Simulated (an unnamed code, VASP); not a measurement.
**Two plane-wave programs on Ba**

```
CELL_PARAMETERS angstrom
0.00000 3.09048 3.09048
3.09048 0.00000 3.09048
3.09048 3.09048 0.00000
ATOMIC_POSITIONS crystal
Ba 0.00000 0.00000 0.00000
```

Alike in both runs: task single point; functional PBE; k mesh 14 × 14 × 14; occupations fermi-dirac, width 0.1 eV; no spin polarisation.

|  | VASP | unnamed code |
| --- | --- | --- |
| version | VASP 6.6.1 | unnamed code |
| potentials or method | VASP PAW PBE potentials, release 64 (Ba_sv) | plane waves (420 eV) with PAW, scalar-relativistic |
| plane-wave cutoff (eV) | 520 | 420 |
| valence electrons in the cell | 10 | 10 |

```csv
,VASP,unnamed code,unnamed code less VASP
pressure (GPa),0.8,0.8,-0.07
```

The functional is the same, so the differences come from potentials, cutoffs and numerics.

Spin-orbit coupling is off throughout.
